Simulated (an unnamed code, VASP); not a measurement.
Two plane-wave programs on NaH

Contents of INCAR:

```
SYSTEM = NaH
PREC = Accurate ; ENCUT = 500
EDIFF = 1E-7 ; ISMEAR = 0
SIGMA = 0.1 ; LREAL = .FALSE.
LASPH = .TRUE. ; NELM = 120
ALGO = Normal ; ISIF = 3
LWAVE = .FALSE. ; LCHARG = .FALSE.
GGA = PE ; IBRION = 2
NSW = 90 ; EDIFFG = -0.04
GGA_COMPAT = .FALSE. ; NELMIN = 4
```

KPOINTS

```
Automatic mesh
0
G
  6 6 6
  0 0 0
```

POSCAR

```
NaH
1.0
    2.8088342500      0.0000000000      0.0000000000
   -1.4044171200      2.4325218100      0.0000000000
    0.0000000000      0.0000000000      2.7345897400
Na H
1 1
Direct
    0.3333333300      0.6666666700      0.5000000000
    0.6666666700      0.3333333300      0.0000000000
```

Input for the unnamed code:

```yaml
crystal:
  lattice:
    - [2.80883425, 0.0, 0.0]
    - [-1.40441712, 2.43252181, 0.0]
    - [0.0, 0.0, 2.73458974]
  atoms:
    - { symbol: Na, position: [0.33333333, 0.66666667, 0.5] }
    - { symbol: H, position: [0.66666667, 0.33333333, 0.0] }
basis:
  ecutwfc: 420
kpoints:
  mp_grid: { grid: [6, 6, 6] }
hamiltonian:
  xc: pbe
scf:
  occupations: { method: gaussian, width: 0.1 }
  lower_state_search: "off"
output:
  forces: true
  stress: true
  eigenvalues: true
relax:
  adjacent_minimum: "off"
  f_tol: 0.04
  max_steps: 70
  cell: { stress_tol: 0.4 }
```

Alike in both runs: task relaxation of cell and atoms; functional PBE; k mesh 6 × 6 × 6; occupations gaussian, width 0.1 eV; no spin polarisation.

|  | VASP | unnamed code |
| --- | --- | --- |
| version | VASP 6.6.1 | unnamed code |
| potentials or method | VASP PAW PBE potentials, release 64 (Na_pv, H), cutoff 500 eV | scalar-relativistic, plane waves, PAW |
| valence electrons in the cell | 8 | 10 |

```csv
,VASP,unnamed code,unnamed code less VASP
"gap on the k mesh at the Fermi level, each at its own relaxed structure (eV)",2.31,2.31,-0.003
relaxed volume (Å³/atom),14.05,14.34,+0.289
relaxed cell length with the largest relative difference (Å),3.284,3.308,+0.0247
```

VASP's potentials hold 8 valence electrons a cell and the unnamed code's 10, so a difference there can come from the potentials and not from the codes.

The k mesh is coarse, so the values compare programs but aren't converged. Noted on VASP's run: the volume moved by over 15 %.

Time and hardware:

|  | unnamed code | VASP |
| --- | --- | --- |
| wall time | 7.8 s | not given |
| run on | 1 thread | 1 core |
| processor | Arm Neoverse V1 | AMD EPYC 7R43 (Zen 3) |
| launch command | `dft run input.yaml --threads 1 --pin off --max-ram 2560MiB --backend cpu --events-out ev --progress --plain --runs-dir out` | `mpirun -np 1 vasp_std > vasp.out` |

Each time is that of a single run on a host shared with other jobs, which can slow it. The unnamed code's time covers its whole relaxation, of 9 steps. The unnamed code was a development build. These times show the scale of the cost.
